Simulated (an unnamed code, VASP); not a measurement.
## Zr5Si in VASP and in the unnamed code

```
Zr Si
1.0
     2.78471    1.60775    4.78730
    -2.78471    1.60775    4.78730
     0.00000   -3.21551    4.78730
Zr Si
5 1
Direct
  0.14961 0.14961 0.14961
  0.59973 0.40027 0.00000
  0.00000 0.59973 0.40027
  0.85039 0.85039 0.85039
  0.40027 0.00000 0.59973
  0.50000 0.50000 0.50000
```

Alike in both runs: functional PBE; k mesh 12 × 12 × 12; occupations gaussian, width 0.1 eV; no spin polarisation.

The unnamed code relaxed the structure, and its values are those at the end. VASP's run is a single point on that final structure, the one shown.

|  | VASP | unnamed code |
| --- | --- | --- |
| version | VASP 6.6.1 | unnamed code |
| potentials or method | VASP PAW PBE potentials, release 64 (Zr_sv, Si) | scalar-relativistic, plane waves, PAW |
| plane-wave cutoff (eV) | 520 | 420 |
| valence electrons in the cell | 64 | 64 |

```csv
,VASP,unnamed code,unnamed code less VASP
gap on the k mesh at the Fermi level (eV),none,none,-
pressure (GPa),0.0,0.0,-0.02
```

A gap of «none» marks a metal or a gap that the smearing closes.

Cost of the runs:

- unnamed code: 5.1 min of wall time on 1 thread of an AMD EPYC 7R13 (Zen 3), started by `dft run input.yaml --threads 1 --pin off --max-ram 2560MiB --backend cpu --events-out ev --progress --plain --runs-dir out`.

Each time is that of a single run on a host shared with other jobs, which can slow it. The unnamed code's time covers its whole relaxation, of 4 steps. The unnamed code was a development build.
